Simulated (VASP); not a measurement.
# GaN (Cc) in VASP: a series of runs, part 2 of 2

VASP 6.6.1. Earlier steps stand in the parts before.

## (3) Single point, PBE (all Ga atoms moved +0.263 Å, as atom 1 along Cartesian [1 0 0])

The input, INCAR:

```
  PREC = Accurate
  ENCUT = 520
  EDIFF = 1E-6
  ISMEAR = 0
  SIGMA = 0.05
  LREAL = F
  LASPH = T
  NELM = 60
  ALGO = Normal
  ISIF = 2
  LWAVE = F
  LCHARG = F
  GGA = PE
  NBANDS = 26
```

The input, KPOINTS:

```
Automatic mesh
0
Gamma
  12 12 6
```

The input, POSCAR:

```
GaN
1.0
    3.2184289164      0.0000000000      0.0000000000
   -1.6092144582      2.7872412019      0.0000000000
    0.0000000000      0.0000000000      5.2430304702
Ga N
2 2
Direct
    0.4148948675      0.6666666667      0.9991316875
    0.7482282008      0.3333333333      0.4991316875
    0.3333333333      0.6666666667      0.3758683125
    0.6666666667      0.3333333333      0.8758683125
```

Potentials or basis: VASP PAW PBE potentials, release 64 (Ga_d, N).

Command:

```bash
$ cat potpaw_PBE.64/Ga_d/POTCAR potpaw_PBE.64/N/POTCAR > POTCAR
$ mpirun -np 1 vasp_std > vasp.out
```

Wall time 5.7 min (1 thread of Intel Xeon 8259CL, shared host); peak memory 0.35 GiB.

Results (log left out):

- Free energy: -23.4833 eV
- Pressure: 6.6 GPa
- Largest force: 3.821 eV/Å
- Band gap on the k mesh: 1.44 eV

Forces in eV/Å, atoms in the order of the input:
```
Ga  -3.380  1.401  0.995
Ga  -3.380 -1.401  0.995
N    3.380  1.478 -0.995
N    3.380 -1.478 -0.995
```

Stress tensor (GPa, compression positive):
```
12.85  0.00 -9.70
 0.00  5.49  0.00
-9.70  0.00  1.54
```

Levels at points of the mesh, in eV from the valence-band top:
```tsv
k point	band 15	band 16	band 17	band 18	band 19	band 20	band 21	band 22
(0.00, 0.00, 0.00)	-1.47	-0.39	-0.12	0.00	1.44	3.71	8.56	9.27
(0.50, 0.00, 0.00)	-4.25	-2.89	-2.46	-1.16	4.37	5.24	5.56	7.90
(0.00, 0.50, 0.00)	-4.42	-2.59	-2.49	-0.92	4.26	4.81	5.49	7.92
(0.00, 0.00, 0.50)	-1.36	-1.36	-0.25	-0.25	3.79	3.79	7.79	7.79
(0.50, 0.00, 0.50)	-2.57	-2.32	-1.84	-1.72	3.64	4.28	6.74	7.58
(0.00, 0.50, 0.50)	-2.63	-2.63	-1.48	-1.48	3.87	3.87	6.94	6.94
```

Caveat: the cell differs from its parent crystal (all Ga atoms moved +0.263 Å, as atom 1 along Cartesian [1 0 0]); the cell stands under pressure; forces of over 1 eV/Å act on the atoms, so gaps and moduli don't describe the material at rest.

## (4) Single point, PBE (all Ga atoms moved +0.188 Å, as atom 1 along Cartesian [1 0 0])

The input, INCAR:

```
PREC = Accurate
ENCUT = 520
EDIFF = 1E-6
ISMEAR = 0
SIGMA = 0.05
LREAL = F
LASPH = T
NELM = 60
ALGO = Normal
ISIF = 2
LWAVE = F
LCHARG = F
GGA = PE
NBANDS = 26
```

KPOINTS is that of step 3.

Edit POSCAR of step 3 so:

```diff
@@ -8,4 +8,4 @@
 Direct
-    0.4148948675      0.6666666667      0.9991316875
-    0.7482282008      0.3333333333      0.4991316875
+    0.3915915720      0.6666666667      0.9991316875
+    0.7249249054      0.3333333333      0.4991316875
     0.3333333333      0.6666666667      0.3758683125
```

Potentials or basis: VASP PAW PBE potentials, release 64 (Ga_d, N).

Command:

```bash
$ cat potpaw_PBE.64/Ga_d/POTCAR potpaw_PBE.64/N/POTCAR > POTCAR
$ mpirun -np 1 vasp_std > vasp.out
```

OUTCAR:

```text
PREC = Accurate
   ENCUT = 520
   EDIFF = 1E-6
   ISMEAR = 0
   LREAL = F
   LASPH = T
   NELM = 60
   ISIF = 2
   GGA = PE

 ion  position               nearest neighbor table
   1  0.392  0.667  0.999-   4 1.82   4 1.98   3 1.98   4 2.12
   2  0.725  0.333  0.499-   3 1.82   3 1.98   4 1.98   3 2.12
   3  0.333  0.667  0.376-   2 1.82   2 1.98   1 1.98   2 2.12
   4  0.667  0.333  0.876-   1 1.82   1 1.98   2 1.98   1 2.12

  LATTYP: Found a hexagonal cell.
 ALAT       =     3.2184289164
[... 894 lines left out ...]

  FORCE on cell =-STRESS in cart. coord.  units (eV):
  Direction    XX          YY          ZZ          XY          YZ          ZX
  --------------------------------------------------------------------------------------
  -------------------------------------------------------------------------------------
  Total        1.9701379      0.7875545      0.2237358      0.0000000      0.0000000     -1.8873751
  in kB       67.1129546     26.8281277      7.6215838      0.0000000      0.0000000    -64.2936291
  external PRESSURE =      33.8542220 kB  Pullay stress =       0.0000000 kB

 VOLUME and BASIS-vectors are now :
 -----------------------------------------------------------------------------
  energy-cutoff  :      520.00
  volume of cell :       47.03
      direct lattice vectors                 reciprocal lattice vectors
     3.218428916  0.000000000  0.000000000     0.310710606  0.179388852  0.000000000
    -1.609214458  2.787241202  0.000000000     0.000000000  0.358777704  0.000000000
     0.000000000  0.000000000  5.243030470     0.000000000  0.000000000  0.190729389

 POSITION                                       TOTAL-FORCE (eV/Angst)
 -----------------------------------------------------------------------------------
      0.18750      1.85816      5.23848        -2.301546      0.698041      0.496573
      1.79671      0.92908      2.61696        -2.301546     -0.698041      0.496573
     -0.00000      1.85816      1.97069         2.301546      0.738951     -0.496573
      1.60921      0.92908      4.59220         2.301546     -0.738951     -0.496573
 -----------------------------------------------------------------------------------
    total drift:                               -0.002060      0.000002     -0.001303

  FREE ENERGIE OF THE ION-ELECTRON SYSTEM (eV)
  ---------------------------------------------------
  free  energy   TOTEN  =       -23.9076374678 eV

  energy  without entropy=      -23.9076374678  energy(sigma->0) =      -23.90763747
```

OSZICAR:

```text
N       E                     dE             d eps       ncg     rms          rms(c)
DAV:   1     0.281281985546E+03    0.28128E+03   -0.17686E+04 13572   0.257E+03
DAV:   2     0.882073668383E+01   -0.27246E+03   -0.25689E+03 13760   0.488E+02
DAV:   3    -0.267537393036E+02   -0.35574E+02   -0.35022E+02 14978   0.143E+02
DAV:   4    -0.279759101504E+02   -0.12222E+01   -0.12167E+01 14966   0.286E+01
DAV:   5    -0.280023526978E+02   -0.26443E-01   -0.26409E-01 15528   0.404E+00    0.110E+01
DAV:   6    -0.238328208788E+02    0.41695E+01   -0.10754E+01 20808   0.502E+01    0.314E+00
DAV:   7    -0.239284939698E+02   -0.95673E-01   -0.14281E+00 13368   0.933E+00    0.271E+00
DAV:   8    -0.239232972775E+02    0.51967E-02   -0.17493E-01 20936   0.526E+00    0.908E-01
DAV:   9    -0.239070156692E+02    0.16282E-01   -0.52619E-02 20650   0.375E+00    0.375E-01
DAV:  10    -0.239076677960E+02   -0.65213E-03   -0.58212E-03 13284   0.496E-01    0.109E-01
DAV:  11    -0.239076405772E+02    0.27219E-04   -0.34380E-04 18722   0.370E-01    0.534E-02
DAV:  12    -0.239076398104E+02    0.76674E-06   -0.42825E-05 13266   0.492E-02    0.448E-02
DAV:  13    -0.239076362027E+02    0.36077E-05   -0.30294E-05 18706   0.494E-02    0.182E-02
DAV:  14    -0.239076378786E+02   -0.16759E-05   -0.67275E-06 17902   0.246E-02    0.192E-02
DAV:  15    -0.239076374678E+02    0.41081E-06   -0.11343E-06  7940   0.117E-02
   1 F= -.23907637E+02 E0= -.23907637E+02  d E =-.367090E-18
```

stdout:

```text
POSCAR found type information on POSCAR GaN
 POSCAR found :  2 types and       4 ions
 scaLAPACK will be used
 LDA part: xc-table for (Slater+PW92), standard interpolation
 POSCAR, INCAR and KPOINTS ok, starting setup
 FFT: planning ... GRIDC
 FFT: planning ... GRID_SOFT
 FFT: planning ... GRID
 WAVECAR not read
 entering main loop
```

Run time: 6.5 min. Hardware: 1 thread of Intel Xeon 8259CL, shared host; peak memory 0.35 GiB.

What came out:

```
Free energy            : -23.9076 eV
Pressure               : 3.4 GPa
Largest force          : 2.468 eV/Å
Band gap on the k mesh : 1.50 eV
```

Forces on the atoms (eV/Å):
```
Ga  -2.302  0.698  0.497
Ga  -2.302 -0.698  0.497
N    2.302  0.739 -0.497
N    2.302 -0.739 -0.497
```

Caveat: the cell differs from its parent crystal (all Ga atoms moved +0.188 Å, as atom 1 along Cartesian [1 0 0]); the cell stands under pressure; forces of over 1 eV/Å act on the atoms, so gaps and moduli don't describe the material at rest.

## (5) Summary

```csv
cell,gap on the mesh (eV),pressure (GPa),largest force (eV/Å)
"as given, atomic positions A",1.55,2.2,1.89
"as given, atomic positions B",1.44,6.6,3.82
"as given, atomic positions C",1.50,3.4,2.47
```

Alike in all rows: task single point; level PBE; potentials or basis VASP PAW PBE potentials, release 64 (Ga_d, N); no spin polarisation; k mesh 12 × 12 × 6; cutoff (eV) 520; smearing gaussian 0.05 eV.

Caveats: forces of over 1 eV/Å act on the atoms, so gaps and moduli don't describe the material at rest; the cell stands under pressure (at least some runs).

Absolute energies hang on the potentials; compare differences alone.
